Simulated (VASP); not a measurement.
# SiNi2 (P6_3/mmc) in VASP: notebook

Runs on SiNi2. Level: PBEsol. Tasks: relaxation of shape and atoms at fixed volume, single point.

Everything below comes from runs of VASP 6.6.1. Logs are shortened: lines on timing, memory, paths and dates and some standing lists are left out, and cuts for length are marked.

## (1) The cell of the first run

It takes space group P6_3/mmc (No. 194, hexagonal). The conventional cell has a = 3.794 Å, b = 3.794 Å, c = 4.805 Å, α = 90.00°, β = 90.00°, γ = 120.00°. Within 2.9 Å of Si (site symmetry -6m2) lie 11 Ni at 2.19 to 2.50 Å. Ni (site symmetry -3m) has 8 Ni at 2.40 to 2.50 Å and 6 Si at 2.50 Å within 3.2 Å. Ni (site symmetry -6m2) has 5 Si at 2.19 to 2.40 Å and 6 Ni at 2.50 Å within 2.9 Å.

## (2) Relaxation of shape and atoms at fixed volume, PBEsol (9.98 Å³/atom)

Contents of INCAR:

```
SYSTEM = SiNi2
PREC = Accurate
ENCUT = 600
EDIFF = 1E-6
ISMEAR = 0
SIGMA = 0.1
LREAL = .False.
LASPH = .True.
NELM = 80
ALGO = Fast
ISIF = 4
LWAVE = .False.
LCHARG = .False.
GGA = PS
IBRION = 2
NSW = 50
EDIFFG = -0.01
```

Contents of KPOINTS:

```
regular mesh
0
Gamma
  12 12 8
  0 0 0
```

Contents of POSCAR:

```
SiNi2
1.0
    3.7941412902      0.0000000000      0.0000000000
   -1.8970706451      3.2858227428      0.0000000000
    0.0000000000      0.0000000000      4.8048163507
Si Ni
2 4
Direct
    0.3333333333      0.6666666667      0.7500000000
    0.6666666667      0.3333333333      0.2500000000
    0.0000000000      0.0000000000      0.0000000000
    0.0000000000      0.0000000000      0.5000000000
    0.3333333333      0.6666666667      0.2500000000
    0.6666666667      0.3333333333      0.7500000000
```

Potentials or basis: VASP PAW PBE potentials, release 64 (Si, Ni).

The run is started by

```
> cat potpaw_PBE.64/Si/POTCAR potpaw_PBE.64/Ni/POTCAR > POTCAR
> mpirun -np 1 vasp_std > vasp.out
```

OUTCAR:

```text
SYSTEM = SiNi2
   PREC = Accurate
   ENCUT = 600
   EDIFF = 1E-6
   ISMEAR = 0
   LREAL = .False.
   LASPH = .True.
   NELM = 80
   ISIF = 4
   GGA = PS
   IBRION = 2
   NSW = 50
   EDIFFG = -0.01

 ion  position               nearest neighbor table
   1  0.333  0.667  0.750-   6 2.19   6 2.19   6 2.19   5 2.40   5 2.40   3 2.50   4 2.50   4 2.50
                             3 2.50   4 2.50   3 2.50
   2  0.667  0.333  0.250-   5 2.19   5 2.19   5 2.19   6 2.40   6 2.40   3 2.50   4 2.50   3 2.50
                             4 2.50   3 2.50   4 2.50
   3  0.000  0.000  0.000-   4 2.40   4 2.40   1 2.50   5 2.50   6 2.50   2 2.50   1 2.50   5 2.50
                             2 2.50   6 2.50   2 2.50   6 2.50   1 2.50   5 2.50
   4  0.000  0.000  0.500-   3 2.40   3 2.40   1 2.50   5 2.50   6 2.50   2 2.50   1 2.50   5 2.50
                             2 2.50   6 2.50   2 2.50   6 2.50   1 2.50   5 2.50
   5  0.333  0.667  0.250-   2 2.19   2 2.19   2 2.19   1 2.40   1 2.40   3 2.50   4 2.50   4 2.50
                             3 2.50   4 2.50   3 2.50
   6  0.667  0.333  0.750-   1 2.19   1 2.19   1 2.19   2 2.40   2 2.40   3 2.50   4 2.50   3 2.50
                             4 2.50   3 2.50   4 2.50

  LATTYP: Found a hexagonal cell.
 ALAT       =     3.7941412902
 C/A-ratio  =     1.2663778134

  Lattice vectors:

 A1 = (   3.7941412902,   0.0000000000,   0.0000000000)
 A2 = (  -1.8970706451,   3.2858227428,   0.0000000000)
 A3 = (   0.0000000000,   0.0000000000,   4.8048163507)

Analysis of symmetry for initial positions (statically):
=====================================================================
 Subroutine PRICEL returns:
 Original cell was already a primitive cell.

 Routine SETGRP: Setting up the symmetry group for a
 hexagonal supercell.

 Subroutine GETGRP returns: Found 24 space group operations
 (whereof 12 operations were pure point group operations)
 out of a pool of 24 trial point group operations.

The static configuration has the point symmetry D_3d.
 The point group associated with its full space group is D_6h.

Analysis of symmetry for dynamics (positions and initial velocities):
=====================================================================
 Subroutine PRICEL returns:
 Original cell was already a primitive cell.

 Routine SETGRP: Setting up the symmetry group for a
 hexagonal supercell.

 Subroutine GETGRP returns: Found 24 space group operations
 (whereof 12 operations were pure point group operations)
 out of a pool of 24 trial point group operations.

The dynamic configuration has the point symmetry D_3d.
 The point group associated with its full space group is D_6h.

 Subroutine INISYM returns: Found 24 space group operations
 (whereof 12 operations are pure point group operations),
 and found     1 'primitive' translations

----------------------------------------------------------------------------------------

                                     Primitive cell

  volume of cell :      59.9010

  direct lattice vectors                    reciprocal lattice vectors
     3.794141290  0.000000000  0.000000000     0.263564249  0.152168890  0.000000000
    -1.897070645  3.285822743  0.000000000     0.000000000  0.304337780  0.000000000
     0.000000000  0.000000000  4.804816351     0.000000000  0.000000000  0.208124500

  length of vectors
     3.794141290  3.794141290  4.804816351     0.304337780  0.304337780  0.208124500

  position of ions in fractional coordinates (direct lattice)
     0.333333333  0.666666667  0.750000000
     0.666666667  0.333333333  0.250000000
     0.000000000  0.000000000  0.000000000
     0.000000000  0.000000000  0.500000000
     0.333333333  0.666666667  0.250000000
     0.666666667  0.333333333  0.750000000

  ion indices of the primitive-cell ions
   primitive index   ion index
                 1           1
                 2           2
                 3           3
                 4           4
[... 84 lines left out ...]
   PSTRESS=    0.0 pullay stress
   NELECT =      48.0000    total number of electrons
   NUPDOWN=      -1.0000    fix difference up-down
   EMIN   =  10.00;   EMAX   =-10.00  energy-range for DOS
   EFERMI =   0.00;   METHOD = LEGACY
   ISMEAR =     0;   SIGMA  =   0.10  broadening in eV -4-tet -1-fermi 0-gaus
   EFERMI_NEDOS =   21; number of points for ismear=-14 and -15
   IALGO  =     68    algorithm
   IMIX   =      4    mixing-type and parameters
     AMIX     =   0.40;   BMIX     =  1.00
     AMIX_MAG =   1.60;   BMIX_MAG =  1.00
  volume/ion in A,a.u.               =       9.98        67.37
  Fermi-wavevector in a.u.,A,eV,Ry     =   1.520584  2.873487 31.459063  2.312176
  Thomas-Fermi vector in A             =   2.629415
   LORBIT       =      0    0 simple, 1 ext, 2 COOP (PROOUT), +10 PAW based schemes
   GGA     = PS    functional components
   LHFCALC =     F    Hartree Fock is set to
   AEXX    =    0.0000 exact exchange contribution
   IVDW    =     0    specifies the selected vdW correction
   LEPSILON=     F    determine dielectric tensor
   LRPA    =     F    only Hartree local field effects (RPA)
 conjugate gradient relaxation of ions
 non-spin polarized calculation
 RMM-DIIS sequential band-by-band and
 Gauss-broadening in eV      SIGMA  =   0.10
  energy-cutoff  :      600.00
  volume of cell :       59.90
 maximum number of plane-waves:      2020
   NGX = 15   NGY = 15   NGZ = 19

--------------------------------------- Ionic step        1  -------------------------------------------

 number of electron      48.0000010 magnetization

 Free energy of the ion-electron system (eV)
  ---------------------------------------------------
  ext. energy  EPLUGINS =         0.00000000
  ---------------------------------------------------
  free energy    TOTEN  =       -39.37335033 eV

  energy without entropy =      -39.35721870  energy(sigma->0) =      -39.36528452

------------------------ aborting loop because EDIFF is reached ----------------------------------------

  FORCE on cell =-STRESS in cart. coord.  units (eV):
  Direction    XX          YY          ZZ          XY          YZ          ZX
  --------------------------------------------------------------------------------------
  -------------------------------------------------------------------------------------
  Total        6.2948389      6.2948389      5.7610769      0.0000000      0.0000000      0.0000000
  in kB      168.3684758    168.3684758    154.0919085      0.0000000      0.0000000      0.0000000
  external PRESSURE =     163.6096200 kB  Pullay stress =       0.0000000 kB

 VOLUME and BASIS-vectors are now :
 -----------------------------------------------------------------------------
  energy-cutoff  :      600.00
  volume of cell :       59.90
      direct lattice vectors                 reciprocal lattice vectors
     3.794141290  0.000000000  0.000000000     0.263564249  0.152168890  0.000000000
    -1.897070645  3.285822743  0.000000000     0.000000000  0.304337780  0.000000000
     0.000000000  0.000000000  4.804816351     0.000000000  0.000000000  0.208124500

 POSITION                                       TOTAL-FORCE (eV/Angst)
 -----------------------------------------------------------------------------------
     -0.00000      2.19055      3.60361        -0.000000      0.000000      0.000000
      1.89707      1.09527      1.20120         0.000000     -0.000000      0.000000
      0.00000      0.00000      0.00000         0.000000      0.000000      0.000000
      0.00000      0.00000      2.40241         0.000000      0.000000      0.000000
     -0.00000      2.19055      1.20120         0.000000     -0.000000      0.000000
      1.89707      1.09527      3.60361         0.000000      0.000000     -0.000000
 -----------------------------------------------------------------------------------
    total drift:                               -0.000000      0.000000      0.000000

  FREE ENERGIE OF THE ION-ELECTRON SYSTEM (eV)
  ---------------------------------------------------
  free  energy   TOTEN  =       -39.3733503334 eV

  energy  without entropy=      -39.3572187049  energy(sigma->0) =      -39.36528452

--------------------------------------- Ionic step        2  -------------------------------------------

 number of electron      48.0000003 magnetization

 Free energy of the ion-electron system (eV)
  ---------------------------------------------------
  ext. energy  EPLUGINS =         0.00000000
  ---------------------------------------------------
  free energy    TOTEN  =       -39.37404877 eV

  energy without entropy =      -39.35790092  energy(sigma->0) =      -39.36597485

 E-fermi :  12.4047     XC(G=0): -13.5563

 val. band max:       12.3850300849   @ k =   0.3333   0.0000   0.2500
 cond. band min:      12.4143051906   @ k =   0.3333   0.3333   0.2500
 fundamental gap:      0.0292751056
 Fermi energy:        12.4046920106

 k-point     1 :       0.0000    0.0000    0.0000
  band No.  band energies     occupation
      1      -0.9409      2.00000
      2       3.8760      2.00000
      3       5.4296      2.00000
      4       6.7841      2.00000
      5       6.7841      2.00000
      6       8.0504      2.00000
[... 733 lines left out ...]
     27      15.3176      0.00000
     28      15.8072      0.00000

 [... further k-points ...]
[... 5 lines left out ...]
  --------------------------------------------------------------------------------------
  -------------------------------------------------------------------------------------
  Total        6.0477216      6.0477216      6.0996401      0.0000000     -0.0000000      0.0000000
  in kB      161.7588134    161.7588134    163.1474793      0.0000000     -0.0000000      0.0000000
  external PRESSURE =     162.2217021 kB  Pullay stress =       0.0000000 kB

 VOLUME and BASIS-vectors are now :
 -----------------------------------------------------------------------------
  energy-cutoff  :      600.00
  volume of cell :       59.90
      direct lattice vectors                 reciprocal lattice vectors
     3.799576823  0.000000000  0.000000000     0.263187204  0.151951203 -0.000000000
    -1.899788412  3.290530053 -0.000000000     0.000000000  0.303902406 -0.000000000
     0.000000000  0.000000000  4.791079001     0.000000000  0.000000000  0.208721250

 POSITION                                       TOTAL-FORCE (eV/Angst)
 -----------------------------------------------------------------------------------
     -0.00000      2.19369      3.59331        -0.000000      0.000000      0.000000
      1.89979      1.09684      1.19777         0.000000     -0.000000     -0.000000
      0.00000      0.00000      0.00000         0.000000      0.000000      0.000000
      0.00000      0.00000      2.39554         0.000000      0.000000      0.000000
     -0.00000      2.19369      1.19777         0.000000      0.000000      0.000000
      1.89979      1.09684      3.59331        -0.000000      0.000000      0.000000
 -----------------------------------------------------------------------------------
    total drift:                               -0.000000      0.000000      0.000000

  FREE ENERGIE OF THE ION-ELECTRON SYSTEM (eV)
  ---------------------------------------------------
  free  energy   TOTEN  =       -39.3740487733 eV

  energy  without entropy=      -39.3579009205  energy(sigma->0) =      -39.36597485

 reached required accuracy - stopping structural energy minimisation
```

Wall time 3.4 min (1 thread of Intel Xeon Platinum 8559C (Emerald Rapids), shared host); peak memory 0.3 GiB.

Results:

```
Free energy               : -39.3740 eV
Energy gained by relaxing : 0.1 meV/atom
Ionic steps               : 2
Pressure after relaxing   : 16.2 GPa
Band gap on the k mesh    : zero (bands 24 and 25 overlap by 3.64 eV)
```

Step by step:
| step | energy change (eV) | largest force (eV/Å) | pressure (GPa) | volume (Å³) |
| --- | --- | --- | --- | --- |
| 1 | 0.0000 | 0.0000 | 16.36 | 59.90 |
| 2 | -0.0007 | 0.0000 | 16.22 | 59.90 |

Final structure:
```yaml
crystal:
  lattice:
    - [3.79958, 0.00000, 0.00000]
    - [-1.89979, 3.29053, 0.00000]
    - [0.00000, 0.00000, 4.79108]
  atoms:
    - { symbol: Si, position: [0.33333, 0.66667, 0.75000] }
    - { symbol: Si, position: [0.66667, 0.33333, 0.25000] }
    - { symbol: Ni, position: [0.00000, 0.00000, 0.00000] }
    - { symbol: Ni, position: [0.00000, 0.00000, 0.50000] }
    - { symbol: Ni, position: [0.33333, 0.66667, 0.25000] }
    - { symbol: Ni, position: [0.66667, 0.33333, 0.75000] }
```

Caveat: the PAW data sets were made with another functional, which shifts forces and pressure a little. Spin polarisation is off, so any magnetic state and its effect on volume and gap are missing.

## (3) Relaxation of shape and atoms at fixed volume, PBEsol (10.30 Å³/atom)

This run uses another cell than the first one, of 10.30 Å³/atom.

Contents of INCAR:

```
SYSTEM = SiNi2
PREC = Accurate ; ENCUT = 600
EDIFF = 1E-7 ; ISMEAR = 0
SIGMA = 0.1 ; LREAL = .False.
LASPH = .True. ; NELM = 80
ALGO = Fast ; ISIF = 4
LWAVE = .False. ; LCHARG = .False.
GGA = PS ; IBRION = 2
NSW = 50 ; EDIFFG = -0.01
```

Contents of KPOINTS:

```
Automatic mesh
0
Gamma
  12 12 8
  0 0 0
```

POSCAR: that of step 2 with these lines changed.

```diff
@@ -2,5 +2,5 @@
 1.0
-    3.7941412902      0.0000000000      0.0000000000
-   -1.8970706451      3.2858227428      0.0000000000
-    0.0000000000      0.0000000000      4.8048163507
+    3.8293855719      0.0000000000      0.0000000000
+   -1.9146927860      3.3163451862      0.0000000000
+    0.0000000000      0.0000000000      4.8673152879
 Si Ni
```

Potentials or basis: VASP PAW PBE potentials, release 64 (Si, Ni).

The run is started by

```
> cat potpaw_PBE.64/Si/POTCAR potpaw_PBE.64/Ni/POTCAR > POTCAR
> mpirun -np 1 vasp_std > vasp.out
```

Run time: 3.5 min. Hardware: 1 thread of Intel Xeon Platinum 8559C (Emerald Rapids), shared host; peak memory 0.31 GiB.

Results (log left out):

- Free energy: -39.5149 eV
- Energy gained by relaxing: 0.1 meV/atom
- Ionic steps: 2
- Pressure after relaxing: 7.5 GPa
- Band gap on the k mesh: zero (bands 24 and 25 overlap by 3.50 eV)

Step by step:
```csv
step,energy change (eV),largest force (eV/Å),pressure (GPa),volume (Å³)
1,0.0000,0.0000,7.60,61.81
2,-0.0008,0.0000,7.48,61.81
```

Final structure:
```cif
data_structure
_symmetry_space_group_name_H-M 'P 1'
_symmetry_Int_Tables_number 1
_cell_length_a 3.8350
_cell_length_b 3.8350
_cell_length_c 4.8532
_cell_angle_alpha 90.000
_cell_angle_beta 90.000
_cell_angle_gamma 120.000
_cell_volume 61.81
loop_
_atom_site_label
_atom_site_type_symbol
_atom_site_fract_x
_atom_site_fract_y
_atom_site_fract_z
_atom_site_occupancy
Si1 Si 0.33333 0.66667 0.75000 1
Si2 Si 0.66667 0.33333 0.25000 1
Ni1 Ni 0.00000 0.00000 0.00000 1
Ni2 Ni 0.00000 0.00000 0.50000 1
Ni3 Ni 0.33333 0.66667 0.25000 1
Ni4 Ni 0.66667 0.33333 0.75000 1
```

Levels at points of the mesh, in eV from the Fermi level:
| k point | band 22 | band 23 | band 24 | band 25 | band 26 | band 27 |
| --- | --- | --- | --- | --- | --- | --- |
| (0.00, 0.00, 0.00) | -0.68 | 0.16 | 2.76 | 2.76 | 2.87 | 2.95 |
| (0.50, 0.00, 0.00) | -1.30 | -1.09 | -0.74 | -0.59 | 1.33 | 1.92 |
| (0.00, 0.00, 0.50) | -1.34 | 2.37 | 2.37 | 3.40 | 3.40 | 3.40 |
| (0.50, 0.00, 0.50) | -1.35 | -0.97 | -0.97 | 1.00 | 1.00 | 3.06 |

Caveat: the PAW data sets were made with another functional, which shifts forces and pressure a little.

## (4) Single point, PBEsol

This run uses another cell than the first one, of 8.90 Å³/atom.

Contents of INCAR:

```
PREC = Accurate ; ENCUT = 690
EDIFF = 1E-6 ; ISMEAR = 0
SIGMA = 0.1 ; LREAL = F
LASPH = T ; NELM = 120
ALGO = Normal ; ISIF = 2
LWAVE = F ; LCHARG = F
GGA = PS ; NBANDS = 49
GGA_COMPAT = F
```

Contents of KPOINTS:

```
regular mesh
0
Gamma
  12 12 8
```

POSCAR: that of step 3 with these lines changed.

```diff
@@ -2,5 +2,5 @@
 1.0
-    3.8293855719      0.0000000000      0.0000000000
-   -1.9146927860      3.3163451862      0.0000000000
-    0.0000000000      0.0000000000      4.8673152879
+    3.6668720479      0.0000000000      0.0000000000
+   -1.8334360239      3.1756043459      0.0000000000
+    0.0000000000      0.0000000000      4.5865222489
 Si Ni
```

Potentials or basis: VASP PAW PBE potentials, release 64 (Si, Ni_sv_GW).

The run is started by

```
> cat potpaw_PBE.64/Si/POTCAR potpaw_PBE.64/Ni_sv_GW/POTCAR > POTCAR
> mpirun -np 1 vasp_std > vasp.out
```

It took 12 min on 1 thread of Intel Xeon Platinum 8259CL at 2.50GHz (Skylake/Cascade Lake), shared host; peak memory 0.43 GiB.

Results (log left out):

```yaml
Free_energy: -41.5960 eV
Pressure: 59.4 GPa
Band_gap_on_the_k_mesh: zero (bands 40 and 41 overlap by 3.97 eV)
```

Stress tensor (GPa, compression positive):
```
59.41  0.00  0.00
 0.00 59.41  0.00
 0.00  0.00 59.30
```

Levels at points of the mesh, in eV from the Fermi level:
```csv
k point,band 38,band 39,band 40,band 41,band 42,band 43
"(0.00, 0.00, 0.00)",-0.82,0.27,2.83,2.83,3.37,3.37
"(0.50, 0.00, 0.00)",-1.57,-1.34,-0.89,-0.68,1.96,2.23
"(0.00, 0.00, 0.50)",-1.63,3.09,3.09,3.72,3.72,3.72
"(0.50, 0.00, 0.50)",-1.65,-1.15,-1.15,1.16,1.16,3.64
```

Caveat: the cell stands under pressure; the PAW data sets were made with another functional, which shifts forces and pressure a little. Spin polarisation is off, so any magnetic state and its effect on volume and gap are missing.

## (5) The runs side by side

```csv
task,potentials or basis,cell,cutoff (eV),gap on the mesh (eV),pressure (GPa)
relaxation of shape and atoms at fixed volume,"VASP PAW PBE potentials, release 64 (Si, Ni)","relaxed from a = 3.794, b = 3.794, c = 4.805 Å, angles 90.0, 90.0, 120.0°, 6 atoms",600,none,16.2
relaxation of shape and atoms at fixed volume,"VASP PAW PBE potentials, release 64 (Si, Ni)","relaxed from a = 3.829, b = 3.829, c = 4.867 Å, angles 90.0, 90.0, 120.0°, 6 atoms",600,none,7.5
single point,"VASP PAW PBE potentials, release 64 (Si, Ni_sv_GW)","a = 3.667, b = 3.667, c = 4.587 Å, angles 90.0, 90.0, 120.0°, 6 atoms",690,none,59.4
```

Alike in all rows: level PBEsol; no spin polarisation; k mesh 12 × 12 × 8; smearing gaussian 0.1 eV.

Caveats: the PAW data sets were made with another functional, which shifts forces and pressure a little; the cell stands under pressure (at least some runs).

Total energies depend on the potentials used, so only differences within one code and one set of settings carry meaning.

The gap in the log of VASP goes by the Fermi energy; the results here count the filled bands.